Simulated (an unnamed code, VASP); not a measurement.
## Two plane-wave programs on BN

File POSCAR:

```
BN
1.0
    0.0000000000      3.4953158300      2.1660912400
    1.2516321000      0.0000000000      2.1660912400
    1.2516321000      3.4953158300      0.0000000000
B N
1 1
Direct
    0.0000486500      0.0000486500      0.9999513500
    0.6517991587      0.5430052002      0.2875104646
```

The input INCAR.step1:

```
SYSTEM = BN
  PREC = Accurate
  ENCUT = 520
  ISMEAR = 0
  SIGMA = 0.05
  LREAL = .False.
  LASPH = .True.
  NELM = 100
  NBANDS = 11
  GGA = PE
  ALGO = Normal
  EDIFF = 1E-4
  LWAVE = .True.
  LCHARG = .False.
```

File INCAR.step2:

```
SYSTEM = BN
  PREC = Accurate
  ENCUT = 520
  EDIFF = 1E-6
  ISMEAR = 0
  SIGMA = 0.05
  LREAL = .False.
  LASPH = .True.
  NELM = 100
  ALGO = Normal
  ISIF = 2
  LWAVE = .False.
  LCHARG = .True.
  METAGGA = R2SCAN
  LMIXTAU = .True.
  LELF = .True.
  LVHAR = .True.
  NBANDS = 11
  ISTART = 1
```

The input KPOINTS:

```
regular mesh
0
Gamma
  12 12 12
  0 0 0
```

Input for the unnamed code:

```yaml
crystal:
  lattice:
    - [0.0, 3.49531583, 2.16609124]
    - [1.2516321, 0.0, 2.16609124]
    - [1.2516321, 3.49531583, 0.0]
  atoms:
    - { symbol: B, position: [4.865e-05, 4.865e-05, 0.99995135] }
    - { symbol: "N", position: [0.6517991587, 0.5430052002, 0.2875104646] }
basis:
  ecutwfc: 500
kpoints:
  mp_grid: { grid: [12, 12, 12] }
hamiltonian:
  xc: r2scan
scf:
  occupations: { method: gaussian, width: 0.05 }
output:
  forces: true
  stress: true
  eigenvalues: true
```

Alike in both runs: task single point; functional r2SCAN; k mesh 12 × 12 × 12; occupations gaussian, width 0.05 eV; no spin polarisation.

|  | VASP | unnamed code |
| --- | --- | --- |
| version | VASP 6.6.1 | unnamed code |
| potentials or method | VASP PAW PBE potentials, release 64 (B, N) | scalar-relativistic, plane waves, PAW |
| plane-wave cutoff (eV) | 520 | 500 |
| valence electrons in the cell | 8 | 8 |

```csv
,VASP,unnamed code,unnamed code less VASP
gap on the k mesh at the Fermi level (eV),1.92,1.90,-0.017
least direct gap on the mesh (eV),2.77,2.78,+0.015
rms of the force components (eV/Å),12.447,12.341,-0.1062
```

VASP's potentials were made for PBE, not for r2SCAN. Atom by atom the forces differ by 0.112 eV/Å (rms over components). With one functional, cell and mesh, what is left measures potentials, basis and numerics.

Cost of the runs:

- unnamed code: 16 s of wall time on 1 thread of an Intel Xeon 6975P-C (Granite Rapids), started by `dft run input.yaml --threads 1 --pin off --max-ram 2560MiB --backend cpu --events-out ev --progress --plain --runs-dir out`.

Each time is that of a single run on a host shared with other jobs, which can slow it. A run may also have computed things that aren't shown. The unnamed code was a development build.
